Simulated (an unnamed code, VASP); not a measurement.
## Two plane-wave programs on YWF3

```
Y W F
1.0
     4.29922    0.00000    0.00000
     0.00000    4.29922    0.00000
     0.00000    0.00000    4.29922
Y W F
1 1 3
Cartesian
  0.0000 0.0000 0.0000
  2.1496 2.1496 2.1496
  2.1496 2.1496 0.0000
  0.0000 2.1496 2.1496
  2.1496 0.0000 2.1496
```

Change from the starting cell: species swapped into the NaWO3 type (Pm-3m, No. 221).

Alike in both runs: functional PBE; k mesh 10 × 10 × 10; occupations gaussian, width 0.1 eV; no spin polarisation.

The unnamed code relaxed the structure, and its values are those at the end. VASP's run is a single point on that final structure, the one shown.

```csv
,VASP,unnamed code
version,VASP 6.6.1,unnamed code
potentials or method,"VASP PAW PBE potentials, release 64 (Y_sv, W_sv, F), cutoff 520 eV","scalar-relativistic, plane waves, PAW"
valence electrons in the cell,46,46
```

```csv
,VASP,unnamed code,unnamed code less VASP
gap on the k mesh at the Fermi level (eV),none,none,-
pressure (GPa),0.3,0.0,-0.34
```

A gap of «none» marks a metal or a gap that the smearing closes.

Spin-orbit coupling is off throughout.

Cost of the runs:

|  | unnamed code | VASP |
| --- | --- | --- |
| wall time | 20 s | not given |
| run on | 1 thread | 1 core |
| processor | Arm Neoverse V2 | AMD EPYC 9R45 (Zen 5) |
| launch command | `dft run input.yaml --threads 1 --pin off --max-ram 2048MiB --backend cpu --events-out ev --progress --plain --runs-dir out` | `mpirun -np 1 vasp_std > vasp.out` |

Each time is that of a single run on a shared host, so it is rough. The unnamed code's time covers its whole relaxation, of 3 steps. The unnamed code was a development build.
